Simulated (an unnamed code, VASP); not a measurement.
CsH in VASP and in the unnamed code

The input POSCAR:

```
CsH
1.0
    0.0000000000      3.4238245475      3.4238245475
    3.4238245475      0.0000000000      3.4238245475
    3.4238245475      3.4238245475      0.0000000000
Cs H
1 1
Direct
    0.0000000000      0.0000000000      0.0000000000
    0.2500000000      0.2500000000      0.2500000000
```

INCAR.step1

```
SYSTEM = CsH
PREC     = Accurate       ! precision mode
ENCUT    = 550            ! plane-wave cutoff, eV
ISMEAR   = 0              ! smearing method
SIGMA    = 0.01           ! smearing width, eV
LREAL    = .FALSE.        ! projectors in reciprocal space
LASPH    = .TRUE.         ! aspherical terms in the spheres
NELM     = 120            ! most SCF steps
NBANDS   = 12             ! bands
GGA      = PE             ! functional
ALGO     = Normal         ! electronic algorithm
EDIFF    = 1E-5           ! SCF threshold, eV
LWAVE    = .TRUE.         ! write WAVECAR
LCHARG   = .FALSE.        ! write CHGCAR
GGA_COMPAT= .FALSE.
```

Contents of INCAR.step2:

```
SYSTEM = CsH
PREC     = Accurate       ! precision mode
ENCUT    = 550            ! plane-wave cutoff, eV
EDIFF    = 1E-6           ! SCF threshold, eV
ISMEAR   = 0              ! smearing method
SIGMA    = 0.01           ! smearing width, eV
LREAL    = .FALSE.        ! projectors in reciprocal space
LASPH    = .TRUE.         ! aspherical terms in the spheres
NELM     = 120            ! most SCF steps
ALGO     = Normal         ! electronic algorithm
ISIF     = 2              ! what is computed and relaxed
LWAVE    = .FALSE.        ! write WAVECAR
LCHARG   = .FALSE.        ! write CHGCAR
METAGGA  = R2SCAN         ! meta-GGA
LMIXTAU  = .TRUE.       
NBANDS   = 12             ! bands
ISTART   = 1            
GGA_COMPAT= .FALSE.
```

The input KPOINTS:

```
regular mesh
0
G
  6 6 6
  0 0 0
```

Input for the unnamed code:

```yaml
crystal:
  lattice:
    - [0.0, 3.4238245475, 3.4238245475]
    - [3.4238245475, 0.0, 3.4238245475]
    - [3.4238245475, 3.4238245475, 0.0]
  atoms:
    - { symbol: Cs, position: [0.0, 0.0, 0.0] }
    - { symbol: H, position: [0.25, 0.25, 0.25] }
kpoints:
  mp_grid: { grid: [6, 6, 6] }
hamiltonian:
  xc: r2scan
scf:
  occupations: { method: fixed }
  n_extra_bands: 4
output:
  forces: true
  stress: true
  eigenvalues: true
```

Alike in both runs: task single point; functional r2SCAN; k mesh 6 × 6 × 6; no spin polarisation.

```csv
,VASP,unnamed code
version,VASP 6.6.1,unnamed code
potentials or method,"VASP PAW PBE potentials, release 64 (Cs_sv, H)","plane waves, PAW"
plane-wave cutoff (eV),550,500
occupations,"gaussian, width 0.01 eV",fixed
valence electrons in the cell,10,10
```

|  | VASP | unnamed code | unnamed code less VASP |
| --- | --- | --- | --- |
| gap on the k mesh at the Fermi level (eV) | 3.10 | 3.10 | +0.004 |
| pressure (GPa) | 0.5 | 0.5 | -0.01 |

VASP's potentials were made for PBE, not for r2SCAN.

Neither program's run includes spin-orbit coupling.

Run times:

- unnamed code: 1.9 s of wall time on 2 threads of an Arm Neoverse V2, started by `dft run input.yaml --threads 2 --pin off --max-ram 2764MiB --backend cpu --events-out ev --progress --plain --runs-dir out`.

Each time is that of a single run on a host shared with other jobs, which can slow it. A time includes anything else that the run computed. The unnamed code was a development build.
